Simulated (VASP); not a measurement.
A run of VASP 6.6.1 is set up as follows.

Contents of INCAR:

```
SYSTEM = GaSb
ALGO     = Normal         ! electronic algorithm
DIPOL    = 0.5 0.5 0.390
EDIFF    = 1E-6           ! SCF threshold, eV
ENCUT    = 400            ! plane-wave cutoff, eV
GGA      = PE             ! functional
GGA_COMPAT= .False.      
IDIPOL   = 3            
ISIF     = 2              ! what is computed and relaxed
ISMEAR   = 0              ! smearing method
IVDW     = 12             ! dispersion correction
LASPH    = .True.         ! aspherical terms in the spheres
LCHARG   = .False.        ! write CHGCAR
LDIPOL   = .True.       
LREAL    = .False.        ! projectors in reciprocal space
LWAVE    = .False.        ! write WAVECAR
NBANDS   = 26             ! bands
NELM     = 120            ! most SCF steps
NELMDL   = -8           
PREC     = Accurate       ! precision mode
SIGMA    = 0.05           ! smearing width, eV
```

Contents of KPOINTS:

```
k-points
0
Gamma
  6 6 1
  0 0 0
```

The input POSCAR:

```
GaSb
1.0
    4.3491655765      0.0000000000      0.0000000000
   -2.1745827882      3.7664878745      0.0000000000
    0.0000000000      0.0000000000     18.9102903910
Ga Sb
2 2
Direct
    0.3333333333      0.6666666667      0.2752546411
    0.2222222222      1.8888888889      0.5425770932
    0.6666666667      0.3333333333      0.2379656741
    0.5555555556      1.5555555556      0.5052881261
```

Potentials or basis: VASP PAW PBE potentials, release 64 (Ga_d, Sb).

Launch:

```bash
$ cat potpaw_PBE.64/Ga_d/POTCAR potpaw_PBE.64/Sb/POTCAR > POTCAR
$ mpirun -np 1 vasp_std > vasp.out
```

Task: What does it give for the dispersion energy per atom?

Result: -0.176 eV.

Task: What does it give for the largest force?

Result: 0.138 eV/Å.

Task: What does it give for the band gap on the k mesh?

Result: 0.37 eV.

Forces in eV/Å, atoms in the order of the input:
```
Ga   0.005  0.002  0.113
Ga   0.016 -0.008  0.004
Sb   0.021 -0.015  0.013
Sb  -0.041  0.021 -0.130
```

Caveat: the cell differs from its parent crystal (layers slid over each other); semilocal functionals underestimate gaps, and a narrow one can read as zero; spin-orbit coupling is left out, which moves the levels of the heavy elements.

Run time: the PBE+D3(BJ) single point behind this (4 atoms in its input) took 2.5 min of wall time on one MPI rank of Intel Xeon Platinum 8488C (Sapphire Rapids). The host was shared with other jobs.
